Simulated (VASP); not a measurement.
# Zr3Sb4 (P-4m2) in VASP: notebook

The runs below take Zr3Sb4 through relaxation of cell and atoms, with PBE.

Everything below comes from runs of VASP 6.6.1. Logs are shortened: lines on timing, memory, paths and dates and some standing lists are left out, and cuts for length are marked.

## 1. The cell of the first run

The structure is tetragonal, space group P-4m2 (No. 115). Conventional cell: a = 4.612 Å, b = 4.612 Å, c = 10.689 Å, α = 90.00°, β = 90.00°, γ = 90.00°. Zr (site symmetry 2mm) has 6 Sb at 2.87 to 3.01 Å and 1 Zr at 3.57 Å within 3.8 Å. Within 3.7 Å of Zr (site symmetry -4m2) lie 4 Sb at 2.83 Å. Within 3.8 Å of Sb (site symmetry 2mm) lie 4 Zr at 2.83 to 3.01 Å and 1 Sb at 3.79 Å. Within 3.8 Å of Sb (site symmetry 2mm) lie 4 Zr at 2.87 to 2.96 Å and 5 Sb at 3.26 to 3.79 Å.

## 2. Relaxation of cell and atoms, PBE (atoms taken out)

Input file INCAR:

```
  PREC = Accurate
  ENCUT = 600
  EDIFF = 1E-7
  ISMEAR = 0
  SIGMA = 0.1
  LREAL = False
  LASPH = True
  NELM = 80
  ALGO = Normal
  ISIF = 3
  LWAVE = False
  LCHARG = False
  GGA = PE
  IBRION = 2
  NSW = 100
  EDIFFG = -0.01
```

Input file KPOINTS:

```
regular mesh
0
Gamma
  8 8 4
```

Input file POSCAR:

```
Zr3Sb4
1.0
    4.6122462450      0.0000000000      0.0000000000
    0.0000000000      4.6122462450      0.0000000000
    0.0000000000      0.0000000000     10.6892582335
Zr Sb
3 4
Direct
    0.0000000000      0.0000000000      0.8332038215
    0.5000000000      0.5000000000      0.5000000000
    0.0000000000      0.0000000000      0.1667961785
    0.5000000000      0.0000000000      0.6527638674
    0.0000000000      0.5000000000      0.3472361326
    0.5000000000      0.0000000000      0.0070989278
    0.0000000000      0.5000000000      0.9929010722
```

Potentials or basis: VASP PAW PBE potentials, release 64 (Zr_sv, Sb).

The run is started by

```bash
cat potpaw_PBE.64/Zr_sv/POTCAR potpaw_PBE.64/Sb/POTCAR > POTCAR
mpirun -np 1 vasp_std > vasp.out
```

OUTCAR:

```text
PREC = Accurate
   ENCUT = 600
   EDIFF = 1E-7
   ISMEAR = 0
   LREAL = False
   LASPH = True
   NELM = 80
   ISIF = 3
   GGA = PE
   IBRION = 2
   NSW = 100
   EDIFFG = -0.01

 ion  position               nearest neighbor table
   1  0.000  0.000  0.833-   7 2.87   7 2.87   6 2.96   6 2.96   4 3.01   4 3.01   3 3.57
   2  0.500  0.500  0.500-   4 2.83   5 2.83   4 2.83   5 2.83
   3  0.000  0.000  0.167-   6 2.87   6 2.87   7 2.96   7 2.96   5 3.01   5 3.01   1 3.57
   4  0.500  0.000  0.653-   2 2.83   2 2.83   1 3.01   1 3.01
   5  0.000  0.500  0.347-   2 2.83   2 2.83   3 3.01   3 3.01
   6  0.500  0.000  0.007-   3 2.87   3 2.87   1 2.96   1 2.96   7 3.26   7 3.26   7 3.26   7 3.26

   7  0.000  0.500  0.993-   1 2.87   1 2.87   3 2.96   3 2.96   6 3.26   6 3.26   6 3.26   6 3.26

  LATTYP: Found a simple tetragonal cell.
 ALAT       =     4.6122462450
 C/A-ratio  =     2.3175818605

  Lattice vectors:

 A1 = (   4.6122462450,   0.0000000000,   0.0000000000)
 A2 = (   0.0000000000,   4.6122462450,   0.0000000000)
 A3 = (   0.0000000000,   0.0000000000,  10.6892582335)

Analysis of symmetry for initial positions (statically):
=====================================================================
 Subroutine PRICEL returns:
 Original cell was already a primitive cell.

 Routine SETGRP: Setting up the symmetry group for a
 simple tetragonal supercell.

 Subroutine GETGRP returns: Found  8 space group operations
 (whereof  8 operations were pure point group operations)
 out of a pool of 16 trial point group operations.

The static configuration has the point symmetry D_2d.

Analysis of symmetry for dynamics (positions and initial velocities):
=====================================================================
 Subroutine PRICEL returns:
 Original cell was already a primitive cell.

 Routine SETGRP: Setting up the symmetry group for a
 simple tetragonal supercell.

 Subroutine GETGRP returns: Found  8 space group operations
 (whereof  8 operations were pure point group operations)
 out of a pool of 16 trial point group operations.

The dynamic configuration has the point symmetry D_2d.

 Subroutine INISYM returns: Found  8 space group operations
 (whereof  8 operations are pure point group operations),
 and found     1 'primitive' translations

----------------------------------------------------------------------------------------

                                     Primitive cell

  volume of cell :     227.3906

  direct lattice vectors                    reciprocal lattice vectors
     4.612246245  0.000000000  0.000000000     0.216814096  0.000000000  0.000000000
     0.000000000  4.612246245  0.000000000     0.000000000  0.216814096  0.000000000
     0.000000000  0.000000000 10.689258234     0.000000000  0.000000000  0.093551861

  length of vectors
     4.612246245  4.612246245 10.689258234     0.216814096  0.216814096  0.093551861

  position of ions in fractional coordinates (direct lattice)
     0.000000000  0.000000000  0.833203821
     0.500000000  0.500000000  0.500000000
     0.000000000  0.000000000  0.166796179
     0.500000000  0.000000000  0.652763867
     0.000000000  0.500000000  0.347236133
     0.500000000  0.000000000  0.007098928
     0.000000000  0.500000000  0.992901072

  ion indices of the primitive-cell ions
   primitive index   ion index
                 1           1
                 2           2
                 3           3
                 4           4
                 5           5
                 6           6
                 7           7

----------------------------------------------------------------------------------------

 KPOINTS: regular mesh

Automatic generation of k-mesh.
 Grid dimensions read from file:
 generate k-points for:    8    8    4

 Generating k-lattice:

  Cartesian coordinates                     Fractional coordinates (reciprocal lattice)
     0.027101762  0.000000000  0.000000000     0.125000000  0.000000000  0.000000000
     0.000000000  0.027101762  0.000000000     0.000000000  0.125000000  0.000000000
     0.000000000  0.000000000  0.023387965     0.000000000  0.000000000  0.250000000

  Length of vectors
     0.027101762  0.027101762  0.023387965

  Shift w.r.t. Gamma in fractional coordinates (k-lattice)
     0.000000000  0.000000000  0.000000000

 Subroutine IBZKPT returns following result:
 ===========================================

 Found     45 irreducible k-points:

 Following reciprocal coordinates:
            Coordinates               Weight
  0.000000  0.000000  0.000000      1.000000
  0.125000  0.000000  0.000000      4.000000
  0.250000  0.000000  0.000000      4.000000
  0.375000  0.000000  0.000000      4.000000
  0.500000  0.000000  0.000000      2.000000
  0.125000  0.125000  0.000000      4.000000
[... 16 lines left out ...]
  0.375000  0.125000  0.250000     16.000000
  0.500000  0.125000  0.250000      8.000000
 [... further k-points ...]
   k-points           NKPTS =     45   k-points in BZ     NKDIM =     45   number of bands    NBANDS=     33
   number of dos      NEDOS =    301   number of ions     NIONS =      7
   total plane-waves  NPLWV = 144000
   dimension x,y,z NGX =    40 NGY =   40 NGZ =   90
   dimension x,y,z NGXF=    80 NGYF=   80 NGZF=  180
   ions per type =               3   4
   NGX,Y,Z   is equivalent  to a cutoff of  14.42, 14.42, 14.00 a.u.
   NGXF,Y,Z  is equivalent  to a cutoff of  28.84, 28.84, 27.99 a.u.
 SYSTEM =  unknown system
   PREC   = accura    normal or accurate (medium, high low for compatibility)
   ISTART =      0    job   : 0-new  1-cont  2-samecut
   ICHARG =      2    charge: 1-file 2-atom 10-const
   ISPIN  =      1    spin polarized calculation?
   LNONCOLLINEAR =      F non collinear calculations
   LSORBIT =      F    spin-orbit coupling
   LASPH  =      T    aspherical Exc in radial PAW
   ENCUT  =  600.0 eV  44.10 Ry    6.64 a.u.   9.21  9.21 21.35*2*pi/ulx,y,z
   NELM   =     80;   NELMIN=  2; NELMDL= -5     # of ELM steps
   EDIFF  = 0.1E-06   stopping-criterion for ELM
   LREAL  =      F    real-space projection
   EDIFFG = -.1E-01   stopping-criterion for IOM
   NSW    =    100    number of steps for IOM
   IBRION =      2    ionic relax: 0-MD 1-quasi-New 2-CG
   NFREE  =      1    steps in history (QN), initial steepest desc. (CG)
   ISIF   =      3    stress and relaxation
   ISYM   =      2    0-nonsym 1-usesym 2-fastsym
   POTIM  = 0.5000    time-step for ionic-motion
   TEBEG  =    0.0;   TEEND  =   0.0 temperature during run
   PSTRESS=    0.0 pullay stress
   NELECT =      56.0000    total number of electrons
   NUPDOWN=      -1.0000    fix difference up-down
   EMIN   =  10.00;   EMAX   =-10.00  energy-range for DOS
   EFERMI =   0.00;   METHOD = LEGACY
   ISMEAR =     0;   SIGMA  =   0.10  broadening in eV -4-tet -1-fermi 0-gaus
   EFERMI_NEDOS =   21; number of points for ismear=-14 and -15
   IALGO  =     38    algorithm
   IMIX   =      4    mixing-type and parameters
     AMIX     =   0.40;   BMIX     =  1.00
     AMIX_MAG =   1.60;   BMIX_MAG =  1.00
  volume/ion in A,a.u.               =      32.48       219.22
  Fermi-wavevector in a.u.,A,eV,Ry     =   1.026156  1.939153 14.326878  1.052996
  Thomas-Fermi vector in A             =   2.160034
   LORBIT       =      0    0 simple, 1 ext, 2 COOP (PROOUT), +10 PAW based schemes
   GGA     = PE    functional components
   LHFCALC =     F    Hartree Fock is set to
   AEXX    =    0.0000 exact exchange contribution
   IVDW    =     0    specifies the selected vdW correction
   LEPSILON=     F    determine dielectric tensor
   LRPA    =     F    only Hartree local field effects (RPA)
 conjugate gradient relaxation of ions
 non-spin polarized calculation
 Gauss-broadening in eV      SIGMA  =   0.10
  energy-cutoff  :      600.00
  volume of cell :      227.39
 maximum number of plane-waves:      7626
 NGX is ok and might be reduce to    40

--------------------------------------- Ionic step        1  -------------------------------------------

 number of electron      55.9999998 magnetization

 Free energy of the ion-electron system (eV)
  ---------------------------------------------------
  ext. energy  EPLUGINS =         0.00000000
  ---------------------------------------------------
  free energy    TOTEN  =       -42.45409469 eV

  energy without entropy =      -42.42101757  energy(sigma->0) =      -42.43755613

------------------------ aborting loop because EDIFF is reached ----------------------------------------

  FORCE on cell =-STRESS in cart. coord.  units (eV):
  Direction    XX          YY          ZZ          XY          YZ          ZX
  --------------------------------------------------------------------------------------
  -------------------------------------------------------------------------------------
  Total        0.1783246      0.1783246      0.0339304      0.0000000     -0.0000000      0.0000000
  in kB        1.2564618      1.2564618      0.2390712      0.0000000     -0.0000000      0.0000000
  external PRESSURE =       0.9173316 kB  Pullay stress =       0.0000000 kB
[... 272 lines left out ...]
  energy  without entropy=      -42.4221963221  energy(sigma->0) =      -42.43892636

--------------------------------------- Ionic step        8  -------------------------------------------

 number of electron      55.9999998 magnetization

 Free energy of the ion-electron system (eV)
  ---------------------------------------------------
  ext. energy  EPLUGINS =         0.00000000
  ---------------------------------------------------
  free energy    TOTEN  =       -42.45569622 eV

  energy without entropy =      -42.42234209  energy(sigma->0) =      -42.43901915

 E-fermi :   6.0380     XC(G=0):  -9.1168

 val. band max:        6.0273151741   @ k =   0.3750   0.1250   0.0000
 cond. band min:       6.0433033986   @ k =   0.3750   0.3750   0.0000
 fundamental gap:      0.0159882245
 Fermi energy:         6.0379871434

 k-point     1 :       0.0000    0.0000    0.0000
  band No.  band energies     occupation
      1     -43.8736      2.00000
      2     -43.7057      2.00000
      3     -43.6992      2.00000
      4     -21.9083      2.00000
      5     -21.8841      2.00000
      6     -21.8841      2.00000
[... 853 lines left out ...]
     32       6.6721      0.00000
     33       6.7640      0.00000

 [... further k-points ...]

------------------------ aborting loop because EDIFF is reached ----------------------------------------

  FORCE on cell =-STRESS in cart. coord.  units (eV):
  Direction    XX          YY          ZZ          XY          YZ          ZX
  --------------------------------------------------------------------------------------
  -------------------------------------------------------------------------------------
  Total        0.0449768      0.0449768      0.0338299      0.0000000      0.0000000      0.0000000
  in kB        0.3167424      0.3167424      0.2382421      0.0000000      0.0000000      0.0000000
  external PRESSURE =       0.2905756 kB  Pullay stress =       0.0000000 kB
[... 22 lines left out ...]
  FREE ENERGIE OF THE ION-ELECTRON SYSTEM (eV)
  ---------------------------------------------------
  free  energy   TOTEN  =       -42.4556962189 eV

  energy  without entropy=      -42.4223420884  energy(sigma->0) =      -42.43901915

 reached required accuracy - stopping structural energy minimisation
```

It took 83 min on 1 thread of Intel Xeon 8259CL, shared host; peak memory 0.65 GiB.

What came out:

* Free energy: -42.4557 eV
* Relaxed volume: 32.50 Å³/atom
* Relaxed cell: a = 4.623 Å, b = 4.623 Å, c = 10.644 Å, α = 90.00°, β = 90.00°, γ = 90.00°
* Space group after relaxing (to 0.1 Å): P-4m2 (No. 115)
* Energy gained by relaxing: 0.2 meV/atom
* Ionic steps: 8
* Pressure after relaxing: 0.0 GPa
* Largest force after relaxing: 0.005 eV/Å
* Band gap on the k mesh: zero (bands 28 and 29 overlap by 0.75 eV)

Forces in eV/Å, atoms in the order of the input:
```
Zr   0.000  0.000 -0.002
Zr   0.000  0.000  0.000
Zr   0.000  0.000  0.002
Sb   0.000  0.000 -0.005
Sb   0.000  0.000  0.005
Sb   0.000  0.000  0.001
Sb   0.000  0.000 -0.001
```

The path:
```
step  energy change (eV)  largest force (eV/Å)  pressure (GPa)  volume (Å³)
   1              0.0000                0.0594            0.09       227.39
   2             -0.0006                0.0450           -0.08       228.00
   3             -0.0006                0.0420           -0.12       228.13
   4             -0.0011                0.0233           -0.08       227.98
   5             -0.0015                0.0119           -0.02       227.68
   6             -0.0015                0.0163           -0.01       227.65
   7             -0.0016                0.0111            0.00       227.60
   8             -0.0016                0.0053            0.03       227.51
```

Final structure:
```
Zr Sb
1.0
     4.62312    0.00000    0.00000
     0.00000    4.62312    0.00000
     0.00000    0.00000   10.64442
Zr Sb
3 4
Direct
  0.00000 0.00000 0.83232
  0.50000 0.50000 0.50000
  0.00000 0.00000 0.16768
  0.50000 0.00000 0.65227
  0.00000 0.50000 0.34773
  0.50000 0.00000 0.00809
  0.00000 0.50000 0.99191
```

Levels at points of the mesh, in eV from the Fermi level:
```
           k point  band 24  band 25  band 26  band 27  band 28  band 29  band 30  band 31  band 32  band 33
(0.00, 0.00, 0.00)    -1.67    -1.42    -1.42    -0.80     0.43     0.52     0.78     0.78     0.79     0.82
(0.50, 0.00, 0.00)    -2.20    -1.72    -1.46    -0.96    -0.67     0.25     0.43     0.47     0.61     0.76
(0.50, 0.50, 0.00)    -2.09    -1.57    -1.57    -0.32    -0.32    -0.24    -0.04     0.57     0.67     0.93
(0.00, 0.00, 0.50)    -1.97    -1.45    -1.45    -1.03     0.38     0.46     0.67     0.84     0.84     0.90
(0.50, 0.00, 0.50)    -2.03    -1.64    -1.50    -0.74    -0.69     0.24     0.28     0.64     0.70     0.75
(0.50, 0.50, 0.50)    -1.73    -1.58    -1.58    -0.31    -0.31    -0.31    -0.19     0.57     0.79     0.86
```

Caveat: the cell differs from its parent crystal (atoms taken out); spin-orbit coupling is left out, which moves the levels of the heavy elements.

(Continued in part 2 of 2.)

The gap in the log of VASP goes by the Fermi energy; the results here count the filled bands.